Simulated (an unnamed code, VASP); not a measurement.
Two plane-wave programs on Mo

INCAR

```
PREC = Accurate
ENCUT = 520
EDIFF = 1E-6
ISMEAR = -1
SIGMA = 0.03
LREAL = F
LASPH = T
NELM = 80
ALGO = Normal
ISIF = 2
LWAVE = F
LCHARG = F
GGA = CA
NBANDS = 13
```

File KPOINTS:

```
Automatic mesh
0
Gamma
  14 14 14
```

The input POSCAR:

```
Mo
1.0
   -1.5565618036      1.5565618036      1.5565618036
    1.5565618036     -1.5565618036      1.5565618036
    1.5565618036      1.5565618036     -1.5565618036
Mo
1
Direct
    0.0000000000      0.0000000000      0.0000000000
```

Input for the unnamed code:

```yaml
crystal:
  lattice:
    - [-1.5565618036, 1.5565618036, 1.5565618036]
    - [1.5565618036, -1.5565618036, 1.5565618036]
    - [1.5565618036, 1.5565618036, -1.5565618036]
  atoms:
    - { symbol: Mo, position: [0.0, 0.0, 0.0] }
hamiltonian:
  xc: lda
  pseudopotentials:
    kind: paw
    paw:
      Mo: "pseudopotentials/Mo.paw"
basis:
  ecutwfc: 420
  fft_grid_basis: typed
kpoints:
  mp_grid: { grid: [14, 14, 14], shift: [0, 0, 0] }
magnetization:
  spin_polarized: false
scf:
  occupations: { method: fermi_dirac, width: 0.03 }
  lower_state_search: "off"
output:
  stress: true
```

Alike in both runs: task single point; functional LDA; k mesh 14 × 14 × 14; occupations fermi-dirac, width 0.03 eV; no spin polarisation.

|  | VASP | unnamed code |
| --- | --- | --- |
| version | VASP 6.6.1 | unnamed code |
| potentials or method | VASP PAW LDA potentials, release 64 (Mo_sv), cutoff 520 eV | plane waves (420 eV) with PAW, scalar-relativistic |
| valence electrons in the cell | 14 | 14 |

|  | VASP | unnamed code | unnamed code less VASP |
| --- | --- | --- | --- |
| pressure (GPa) | 1.4 | 0.2 | -1.22 |

LDA's correlation is that of Perdew and Zunger in VASP and of Perdew and Wang (1992) in the unnamed code.

How long it took:

- unnamed code: 0.73 s of wall time on 2 threads of an Arm Neoverse V1, started by `dft run input.yaml --threads 2 --pin off --max-ram 5120MiB --backend cpu --events-out ev --progress --plain --runs-dir out`.

Each time is that of a single run on a shared host, so it is rough. A run may also have computed things that aren't shown. The unnamed code was a development build. These times show the scale of the cost.
